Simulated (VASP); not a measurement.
A run of VASP 6.6.1:

The input INCAR:

```
SYSTEM = In3Sb
PREC = Accurate
ENCUT = 520
EDIFF = 1E-6
ISMEAR = -1
SIGMA = 0.02
LREAL = .False.
LASPH = .True.
NELM = 80
ALGO = Fast
ISIF = 2
LWAVE = .False.
LCHARG = .True.
GGA = PS
LELF = .True.
LVHAR = .True.
NBANDS = 30
```

KPOINTS

```
regular mesh
0
Gamma
  10 10 10
  0 0 0
```

The input POSCAR:

```
In3Sb
1.0
    4.8369620000      0.0000000000      0.0000000000
    0.0000000000      4.8369620000      0.0000000000
    0.0000000000      0.0000000000      4.8369620000
In Sb
3 1
Direct
    0.5000000000      0.5000000000      0.0000000000
    0.5000000000      0.0000000000      0.5000000000
    0.0000000000      0.5000000000      0.5000000000
    0.0000000000      0.0000000000      0.0000000000
```

Potentials or basis: VASP PAW PBE potentials, release 64 (In_d, Sb).

Launch:

```bash
$ cat potpaw_PBE.64/In_d/POTCAR potpaw_PBE.64/Sb/POTCAR > POTCAR
$ mpirun -np 1 vasp_std > vasp.out
```

Hardware: 1 thread of Intel(R) Xeon(R) 6975P-C (Granite Rapids), with other jobs on the host.

How long does it take, and how much memory?

Run time: 58 s on 1 thread of Intel(R) Xeon(R) 6975P-C (Granite Rapids) (shared host), peak memory 0.31 GiB. Counts: scf iterations 14, k points 56.
